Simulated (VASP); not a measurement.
Wanted: the native input for a VASP 6.6.1 run.

- Task: single point
- Functional: LDA
- Potentials or basis: VASP PAW LDA potentials, release 64 (Ti_sv, Al, C)
- Cutoff: 600 eV
- k mesh: 12 × 12 × 4
- Occupations: gaussian, width 0.1 eV
- Spin: no spin polarisation
- Dipole correction: no
- Further INCAR settings: ALGO = Normal; EDIFF = 1e-06; NBANDS = 41

The structure of Ti2AlC lies in POSCAR:

```
Ti2AlC
1.0
    3.0146185594      0.0000000000      0.0000000000
   -1.5073092797      2.6107362552      0.0000000000
    0.0000000000      0.0000000000     13.5116255207
Ti Al C
4 2 2
Direct
    0.3333333333      0.6666666667      0.0834535733
    0.6666666667      0.3333333333      0.5834535733
    0.6666666667      0.3333333333      0.9165464267
    0.3333333333      0.6666666667      0.4165464267
    0.3333333333      0.6666666667      0.7500000000
    0.6666666667      0.3333333333      0.2500000000
    0.0000000000      0.0000000000      0.0000000000
    0.0000000000      0.0000000000      0.5000000000
```

One way to write it, as run:

INCAR

```
ALGO = Normal
EDIFF = 1E-6
ENCUT = 600
GGA = CA
GGA_COMPAT = F
ISIF = 2
ISMEAR = 0
LASPH = T
LCHARG = F
LREAL = F
LWAVE = F
NBANDS = 41
NELM = 120
PREC = Accurate
SIGMA = 0.1
```

KPOINTS

```
k-points
0
Gamma
  12 12 4
```

Potentials or basis: VASP PAW LDA potentials, release 64 (Ti_sv, Al, C).

Run with:

```bash
$ cat potpaw_LDA.64/Ti_sv/POTCAR potpaw_LDA.64/Al/POTCAR potpaw_LDA.64/C/POTCAR > POTCAR
$ mpirun -np 1 vasp_std > vasp.out
```

Results of the run:

```json
{
 "Pressure": "0.3 GPa",
 "Largest force": "0.047 eV/Å",
 "Band gap on the k mesh": "zero (bands 31 and 32 overlap by 1.72 eV)"
}
```

It took 5.6 min on 1 thread of Oxide Virtual Turin-like Processor, on a shared host, peak memory 0.33 GiB.
